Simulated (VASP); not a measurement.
Write the native input for VASP 6.6.1 that does the following.

```
Task                   : single point
Functional             : PBEsol
Potentials or basis    : VASP PAW PBE potentials, release 64 (Sn_d, O_h)
Cutoff                 : 1340 eV
k mesh                 : 8 × 6 × 6
Occupations            : gaussian, width 0.05 eV
Spin                   : no spin polarisation
Dipole correction      : no
Further INCAR settings : ALGO = Normal; EDIFF = 1e-06; NBANDS = 28
```

The structure of SnO lies in POSCAR:

```
SnO
1.0
    3.3550050000      0.0000000000      0.0000000000
    0.0000000000      5.6741040000      0.0000000000
    0.0000000000      0.0000000000      4.2219700000
Sn O
2 2
Direct
    0.0000000000      0.2319090000      0.5131440000
    0.5000000000      0.7680910000      0.0131440000
    0.0000000000      0.8912500000      0.7368570000
    0.5000000000      0.1087500000      0.2368570000
```

One way to write it, as run:

INCAR

```
PREC     = Accurate       # precision mode
ENCUT    = 1340           # plane-wave cutoff, eV
EDIFF    = 1E-6           # SCF threshold, eV
ISMEAR   = 0              # smearing method
SIGMA    = 0.05           # smearing width, eV
LREAL    = F              # projectors in reciprocal space
LASPH    = T              # aspherical terms in the spheres
NELM     = 120            # most SCF steps
ALGO     = Normal         # electronic algorithm
ISIF     = 2              # what is computed and relaxed
LWAVE    = F              # write WAVECAR
LCHARG   = F              # write CHGCAR
GGA      = PS             # functional
NBANDS   = 28             # bands
GGA_COMPAT= F
```

KPOINTS

```
Automatic mesh
0
Gamma
  8 6 6
```

Potentials or basis: VASP PAW PBE potentials, release 64 (Sn_d, O_h).

The run is started by

```sh
$ cat potpaw_PBE.64/Sn_d/POTCAR potpaw_PBE.64/O_h/POTCAR > POTCAR
$ mpirun -np 1 vasp_std > vasp.out
```

It gave:

* Pressure: -2.9 GPa
* Largest force: 0.358 eV/Å
* Band gap on the k mesh: 1.33 eV (least direct gap 1.97 eV)

Caveat: the PAW data sets were made with another functional, which shifts forces and pressure a little; spin-orbit coupling is left out, which moves the levels of the heavy elements.

Wall time 7.2 min on 1 thread of Intel(R) Xeon(R) Platinum 8488C (Sapphire Rapids), with other jobs on the host, peak memory 0.8 GiB.
